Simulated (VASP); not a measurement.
# Mo6CO in VASP: notebook

Runs on Mo6CO. Level: PBE. Tasks: single point.

Everything below comes from runs of VASP 6.6.1. Logs are shortened: lines on timing, memory, paths and dates and some standing lists are left out, and cuts for length are marked.

**1. The cell of the first run**

The cell holds a slab with vacuum, 8 atoms: a = 4.470 Å, b = 4.470 Å, c = 22.260 Å, α = 90.00°, β = 90.00°, γ = 120.00°.

**2. Single point, PBE**

INCAR reads:

```
SYSTEM = Mo6CO
ALGO = Normal
DIPOL = 0.5 0.5 0.334
EDIFF = 1E-7
ENCUT = 520
GGA = PE
IDIPOL = 3
ISIF = 2
ISMEAR = 0
LASPH = .True.
LCHARG = .True.
LDIPOL = .True.
LELF = .True.
LREAL = .False.
LVACPOTAV = .True.
LVHAR = .True.
LWAVE = .False.
NBANDS = 57
NELM = 80
PREC = Accurate
SIGMA = 0.1
```

KPOINTS reads:

```
k-points
0
Gamma
  6 6 1
  0 0 0
```

POSCAR reads:

```
Mo6CO
1.0
    4.4695765303      0.0000000000      0.0000000000
   -2.2347882651      3.8707668194      0.0000000000
    0.0000000000      0.0000000000     22.2595667262
Mo C O
6 1 1
Direct
    0.6666666667      0.3333333333      0.1796980170
    0.3333333333      0.6666666667      0.2206848206
    0.0000000000      0.0000000000      0.2616716241
    0.6666666667      0.3333333333      0.2990464568
    0.3333333333      0.6666666667      0.3355219825
    0.0000000000      0.0000000000      0.3710569405
    0.1666666667      0.3333333333      0.4752817904
    0.2054483999      0.4108967998      0.5256185275
```

Potentials or basis: VASP PAW PBE potentials, release 64 (Mo_sv, C, O).

Command:

```console
cat potpaw_PBE.64/Mo_sv/POTCAR potpaw_PBE.64/C/POTCAR potpaw_PBE.64/O/POTCAR > POTCAR
mpirun -np 1 vasp_std > vasp.out
```

OUTCAR:

```text
SYSTEM = Mo6CO
   EDIFF = 1E-7
   ENCUT = 520
   GGA = PE
   ISIF = 2
   ISMEAR = 0
   LASPH = .True.
   LREAL = .False.
   NELM = 80
   PREC = Accurate

 ion  position               nearest neighbor table
   1  0.667  0.333  0.180-   4 2.66   2 2.74   2 2.74   2 2.74   3 3.16   3 3.16   3 3.16
   2  0.333  0.667  0.221-   5 2.56   3 2.74   3 2.74   3 2.74   1 2.74   1 2.74   1 2.74   4 3.11
                             4 3.11   4 3.11
   3  0.000  0.000  0.262-   6 2.43   4 2.71   4 2.71   4 2.71   2 2.74   2 2.74   2 2.74   5 3.06
                             5 3.06   5 3.06   1 3.16   1 3.16   1 3.16
   4  0.667  0.333  0.299-   1 2.66   5 2.71   5 2.71   5 2.71   3 2.71   3 2.71   3 2.71   6 3.04
                             6 3.04   6 3.04   2 3.11   2 3.11   2 3.11
   5  0.333  0.667  0.336-   2 2.56   6 2.70   6 2.70   6 2.70   4 2.71   4 2.71   4 2.71   3 3.06
                             3 3.06   3 3.06
   6  0.000  0.000  0.371-   3 2.43   7 2.65   5 2.70   5 2.70   5 2.70   4 3.04   4 3.04   4 3.04

   7  0.167  0.333  0.475-   8 1.16   6 2.65
   8  0.205  0.411  0.526-   7 1.16

  LATTYP: Found a hexagonal cell.
 ALAT       =     4.4695765303
 C/A-ratio  =     4.9802406504

  Lattice vectors:

 A1 = (   4.4695765303,   0.0000000000,   0.0000000000)
 A2 = (  -2.2347882651,   3.8707668194,   0.0000000000)
 A3 = (   0.0000000000,   0.0000000000,  22.2595667262)

Analysis of symmetry for initial positions (statically):
=====================================================================
 Subroutine PRICEL returns:
 Original cell was already a primitive cell.

 Routine SETGRP: Setting up the symmetry group for a
 hexagonal supercell.

 Subroutine GETGRP returns: Found  2 space group operations
 (whereof  2 operations were pure point group operations)
 out of a pool of 24 trial point group operations.

The static configuration has the point symmetry C_1h.

Analysis of symmetry for dynamics (positions and initial velocities):
=====================================================================
 Subroutine PRICEL returns:
 Original cell was already a primitive cell.

 Routine SETGRP: Setting up the symmetry group for a
 hexagonal supercell.

 Subroutine GETGRP returns: Found  2 space group operations
 (whereof  2 operations were pure point group operations)
 out of a pool of 24 trial point group operations.

The dynamic configuration has the point symmetry C_1h.

 Subroutine INISYM returns: Found  2 space group operations
 (whereof  2 operations are pure point group operations),
 and found     1 'primitive' translations

----------------------------------------------------------------------------------------

                                     Primitive cell

  volume of cell :     385.1058

  direct lattice vectors                    reciprocal lattice vectors
     4.469576530  0.000000000  0.000000000     0.223734842  0.129173371  0.000000000
    -2.234788265  3.870766819  0.000000000     0.000000000  0.258346743  0.000000000
     0.000000000  0.000000000 22.259566726     0.000000000  0.000000000  0.044924504

  length of vectors
     4.469576530  4.469576530 22.259566726     0.258346743  0.258346743  0.044924504

  position of ions in fractional coordinates (direct lattice)
     0.666666667  0.333333333  0.179698017
     0.333333333  0.666666667  0.220684821
     0.000000000  0.000000000  0.261671624
     0.666666667  0.333333333  0.299046457
     0.333333333  0.666666667  0.335521982
     0.000000000  0.000000000  0.371056940
     0.166666667  0.333333333  0.475281790
     0.205448400  0.410896800  0.525618528

  ion indices of the primitive-cell ions
   primitive index   ion index
                 1           1
                 2           2
                 3           3
                 4           4
                 5           5
                 6           6
                 7           7
                 8           8

----------------------------------------------------------------------------------------

 KPOINTS: k-points

Automatic generation of k-mesh.
 Grid dimensions read from file:
 generate k-points for:    6    6    1

 Generating k-lattice:

  Cartesian coordinates                     Fractional coordinates (reciprocal lattice)
     0.037289140  0.021528895  0.000000000     0.166666667  0.000000000  0.000000000
     0.000000000  0.043057790  0.000000000     0.000000000  0.166666667  0.000000000
     0.000000000  0.000000000  0.044924504     0.000000000  0.000000000  1.000000000

  Length of vectors
     0.043057790  0.043057790  0.044924504

  Shift w.r.t. Gamma in fractional coordinates (k-lattice)
     0.000000000  0.000000000  0.000000000

 Subroutine IBZKPT returns following result:
 ===========================================

 Found     13 irreducible k-points:

 Following reciprocal coordinates:
            Coordinates               Weight
  0.000000  0.000000  0.000000      1.000000
  0.166667  0.000000  0.000000      4.000000
  0.000000  0.166667  0.000000      2.000000
  0.333333  0.000000  0.000000      4.000000
  0.000000  0.333333  0.000000      2.000000
  0.500000  0.000000  0.000000      2.000000
  0.000000  0.500000  0.000000      1.000000
  0.166667  0.166667  0.000000      4.000000
 -0.333333  0.166667  0.000000      2.000000
  0.333333  0.166667  0.000000      4.000000
 -0.166667  0.500000  0.000000      4.000000
  0.500000  0.333333  0.000000      4.000000
  0.333333  0.333333  0.000000      2.000000
   k-points           NKPTS =     13   k-points in BZ     NKDIM =     13   number of bands    NBANDS=     57
   number of dos      NEDOS =    301   number of ions     NIONS =      8
   total plane-waves  NPLWV = 217728
   dimension x,y,z NGX =    36 NGY =   36 NGZ =  168
   dimension x,y,z NGXF=    72 NGYF=   72 NGZF=  336
   ions per type =               6   1   1
   NGX,Y,Z   is equivalent  to a cutoff of  13.39, 13.39, 12.55 a.u.
   NGXF,Y,Z  is equivalent  to a cutoff of  26.78, 26.78, 25.09 a.u.
 SYSTEM =  Mo6CO
   PREC   = accura    normal or accurate (medium, high low for compatibility)
   ISTART =      0    job   : 0-new  1-cont  2-samecut
   ICHARG =      2    charge: 1-file 2-atom 10-const
   ISPIN  =      1    spin polarized calculation?
   LNONCOLLINEAR =      F non collinear calculations
   LSORBIT =      F    spin-orbit coupling
   LASPH  =      T    aspherical Exc in radial PAW
   ENCUT  =  520.0 eV  38.22 Ry    6.18 a.u.   8.31  8.31 41.39*2*pi/ulx,y,z
   NELM   =     80;   NELMIN=  2; NELMDL= -5     # of ELM steps
   EDIFF  = 0.1E-06   stopping-criterion for ELM
   LREAL  =      F    real-space projection
   EDIFFG = 0.1E-05   stopping-criterion for IOM
   NSW    =      0    number of steps for IOM
   IBRION =     -1    ionic relax: 0-MD 1-quasi-New 2-CG
   NFREE  =      0    steps in history (QN), initial steepest desc. (CG)
   ISIF   =      2    stress and relaxation
   ISYM   =      2    0-nonsym 1-usesym 2-fastsym
   POTIM  = 0.5000    time-step for ionic-motion
   TEBEG  =    0.0;   TEEND  =   0.0 temperature during run
   PSTRESS=    0.0 pullay stress
   NELECT =      94.0000    total number of electrons
   NUPDOWN=      -1.0000    fix difference up-down
   EMIN   =  10.00;   EMAX   =-10.00  energy-range for DOS
   EFERMI =   0.00;   METHOD = LEGACY
   ISMEAR =     0;   SIGMA  =   0.10  broadening in eV -4-tet -1-fermi 0-gaus
   EFERMI_NEDOS =   21; number of points for ismear=-14 and -15
   IALGO  =     38    algorithm
   IMIX   =      4    mixing-type and parameters
     AMIX     =   0.40;   BMIX     =  1.00
     AMIX_MAG =   1.60;   BMIX_MAG =  1.00
  volume/ion in A,a.u.               =      48.14       324.85
  Fermi-wavevector in a.u.,A,eV,Ry     =   1.023114  1.933405 14.242069  1.046763
  Thomas-Fermi vector in A             =   2.156830
   LORBIT       =      0    0 simple, 1 ext, 2 COOP (PROOUT), +10 PAW based schemes
   GGA     = PE    functional components
   LHFCALC =     F    Hartree Fock is set to
   AEXX    =    0.0000 exact exchange contribution
   IVDW    =     0    specifies the selected vdW correction
   LEPSILON=     F    determine dielectric tensor
   LRPA    =     F    only Hartree local field effects (RPA)
 non-spin polarized calculation
 Gauss-broadening in eV      SIGMA  =   0.10
  energy-cutoff  :      520.00
  volume of cell :      385.11
 maximum number of plane-waves:     10413
 NGX is ok and might be reduce to    36
   NGX = 17   NGY = 17   NGZ = 83

 dipolmoment           0.000000      0.000000     -0.595477 electrons x Angstroem

 number of electron      94.0000010 magnetization

 dipolmoment           0.000000      0.000000      0.106723 electrons x Angstroem

 Free energy of the ion-electron system (eV)
  ---------------------------------------------------
  ext. energy  EPLUGINS =         0.00000000
  ---------------------------------------------------
  free energy    TOTEN  =       -74.11760111 eV

  energy without entropy =      -74.07111258  energy(sigma->0) =      -74.09435685

 E-fermi :   0.4828     XC(G=0):  -4.9158

 val. band max:        0.4669287071   @ k =  -0.3333   0.1667   0.0000
 cond. band min:       0.4912401586   @ k =   0.0000   0.5000   0.0000
 fundamental gap:      0.0243114515
 Fermi energy:         0.4827962232

 k-point     1 :       0.0000    0.0000    0.0000
  band No.  band energies     occupation
      1     -60.6720      2.00000
      2     -60.4316      2.00000
      3     -60.3935      2.00000
      4     -60.3802      2.00000
      5     -60.2298      2.00000
      6     -60.1801      2.00000
[... 49 lines left out ...]
     56       2.5286      0.00000
     57       2.5591      0.00000

 k-point     2 :       0.1667    0.0000    0.0000
  band No.  band energies     occupation
      1     -60.6505      2.00000
      2     -60.4325      2.00000
      3     -60.3989      2.00000
      4     -60.3794      2.00000
      5     -60.2347      2.00000
      6     -60.1923      2.00000
[... 49 lines left out ...]
     56       2.4896      0.00000
     57       2.5933      0.00000

 k-point     3 :       0.0000    0.1667    0.0000
  band No.  band energies     occupation
      1     -60.6505      2.00000
      2     -60.4325      2.00000
      3     -60.3989      2.00000
      4     -60.3794      2.00000
      5     -60.2347      2.00000
      6     -60.1923      2.00000
[... 534 lines left out ...]
      1     -60.5482      2.00000
      2     -60.4792      2.00000
      3     -60.4293      2.00000
      4     -60.3452      2.00000
      5     -60.2514      2.00000
      6     -60.2382      2.00000
[... 49 lines left out ...]
     56       2.1998      0.00000
     57       2.4346      0.00000

 k-point    13 :       0.3333    0.3333    0.0000
  band No.  band energies     occupation
      1     -60.5024      2.00000
      2     -60.4978      2.00000
      3     -60.4542      2.00000
      4     -60.3337      2.00000
      5     -60.2574      2.00000
      6     -60.2467      2.00000
[... 49 lines left out ...]
     56       2.0827      0.00000
     57       2.2978      0.00000

------------------------ aborting loop because EDIFF is reached ----------------------------------------

  FORCE on cell =-STRESS in cart. coord.  units (eV):
  Direction    XX          YY          ZZ          XY          YZ          ZX
  --------------------------------------------------------------------------------------
  -------------------------------------------------------------------------------------
  Total       -5.2431556     -5.9999071     -4.1444162     -0.0000000     -1.6294678     -0.0000000
  in kB      -21.8133934    -24.9617492    -17.2422466     -0.0000000     -6.7791660     -0.0000000
  external PRESSURE =     -21.3391297 kB  Pullay stress =       0.0000000 kB

 VOLUME and BASIS-vectors are now :
 -----------------------------------------------------------------------------
  energy-cutoff  :      520.00
  volume of cell :      385.11
      direct lattice vectors                 reciprocal lattice vectors
     4.469576530  0.000000000  0.000000000     0.223734842  0.129173371  0.000000000
    -2.234788265  3.870766819  0.000000000     0.000000000  0.258346743  0.000000000
     0.000000000  0.000000000 22.259566726     0.000000000  0.000000000  0.044924504

 POSITION                                       TOTAL-FORCE (eV/Angst)
 -----------------------------------------------------------------------------------
      2.23479      1.29026      4.00000        -0.000000     -0.067750      1.491541
     -0.00000      2.58051      4.91235         0.000000      0.001415     -0.207052
      0.00000      0.00000      5.82470         0.000000      0.030190     -1.833543
      2.23479      1.29026      6.65664         0.000000      0.153890     -0.495008
     -0.00000      2.58051      7.46857         0.000000      0.186304      0.317183
      0.00000      0.00000      8.25957         0.000000      0.301402      1.825995
      0.00000      1.29026     10.57957        -0.000000     -0.570934     -0.327115
      0.00000      1.59049     11.70004        -0.000000     -0.034517     -0.772002
 -----------------------------------------------------------------------------------
    total drift:                                0.000001     -0.000069      0.000193

  FREE ENERGIE OF THE ION-ELECTRON SYSTEM (eV)
  ---------------------------------------------------
  free  energy   TOTEN  =       -74.1176011141 eV

  energy  without entropy=      -74.0711125838  energy(sigma->0) =      -74.09435685

 vacuum level on the upper side and lower side of the slab         5.064         3.948
```

Wall time 6.7 min (1 thread of Intel Xeon 6975P-C (Granite Rapids), shared host); peak memory 0.63 GiB.

Results:

```
Free energy            : -74.1176 eV
Largest force          : 1.851 eV/Å
Band gap on the k mesh : zero (filled and empty bands overlap)
```

Forces in eV/Å, atoms in the order of the input:
```
Mo   0.000 -0.068  1.492
Mo   0.000  0.001 -0.207
Mo   0.000  0.030 -1.834
Mo   0.000  0.154 -0.495
Mo   0.000  0.186  0.317
Mo   0.000  0.301  1.826
C    0.000 -0.571 -0.327
O    0.000 -0.035 -0.772
```

Levels at points of the mesh, in eV from the Fermi level:
| k point | band 44 | band 45 | band 46 | band 47 | band 48 | band 49 | band 50 | band 51 |
| --- | --- | --- | --- | --- | --- | --- | --- | --- |
| (0.00, 0.00, 0.00) | -1.26 | -1.22 | -1.22 | -0.81 | 0.23 | 1.03 | 1.12 | 1.19 |
| (0.50, 0.00, 0.00) | -1.32 | -0.74 | -0.29 | 0.02 | 0.05 | 0.12 | 0.70 | 1.22 |
| (0.00, 0.50, 0.00) | -1.19 | -0.66 | -0.40 | 0.01 | 0.05 | 0.44 | 0.56 | 1.04 |

**3. Single point, PBE**

INCAR reads:

```
PREC = Accurate
ENCUT = 520
EDIFF = 1E-6
ISMEAR = 0
SIGMA = 0.1
LREAL = False
LASPH = True
NELM = 80
ALGO = Normal
ISIF = 2
LWAVE = False
LCHARG = False
LDIPOL = True
IDIPOL = 3
DIPOL = 0.5 0.5 0.343
GGA = PE
NBANDS = 57
```

KPOINTS reads:

```
Automatic mesh
0
Gamma
  6 6 1
```

Changes to POSCAR since step 2:

```diff
@@ -14,3 +14,3 @@
     0.0000000000      0.0000000000      0.3710569405
-    0.1666666667      0.3333333333      0.4752817904
-    0.2054483999      0.4108967998      0.5256185275
+    0.1666666667      0.3333333333      0.5134676190
+    0.2054483999      0.4108967998      0.5638043561
```

Potentials or basis: VASP PAW PBE potentials, release 64 (Mo_sv, C, O).

Command:

```console
cat potpaw_PBE.64/Mo_sv/POTCAR potpaw_PBE.64/C/POTCAR potpaw_PBE.64/O/POTCAR > POTCAR
mpirun -np 1 vasp_std > vasp.out
```

Wall time 5.8 min (1 thread of Intel Xeon 6975P-C (Granite Rapids), shared host); peak memory 0.64 GiB.

It converged, with:

- Free energy: -73.6092 eV
- Largest force: 1.511 eV/Å
- Band gap on the k mesh: zero (bands 47 and 48 overlap by 0.05 eV)

Forces in eV/Å, atoms in the order of the input:
```
Mo   0.000 -0.037  1.434
Mo   0.000  0.025 -0.192
Mo   0.000 -0.019 -1.467
Mo   0.000  0.069 -0.189
Mo   0.000  0.066  0.091
Mo   0.000  0.045  0.547
C    0.000  0.151  1.258
O    0.000 -0.301 -1.481
```

Levels at points of the mesh, in eV from the Fermi level:
| k point | band 43 | band 44 | band 45 | band 46 | band 47 | band 48 | band 49 | band 50 | band 51 | band 52 |
| --- | --- | --- | --- | --- | --- | --- | --- | --- | --- | --- |
| (0.00, 0.00, 0.00) | -1.24 | -1.24 | -1.22 | -1.22 | -0.93 | 0.03 | 1.13 | 1.13 | 1.24 | 1.24 |
| (0.50, 0.00, 0.00) | -1.44 | -1.28 | -0.68 | -0.36 | 0.03 | 0.06 | 0.14 | 0.70 | 1.15 | 1.27 |
| (0.00, 0.50, 0.00) | -1.44 | -1.24 | -0.63 | -0.42 | 0.03 | 0.06 | 0.25 | 0.68 | 0.92 | 1.38 |

(Part 1 of 2 ends here.)
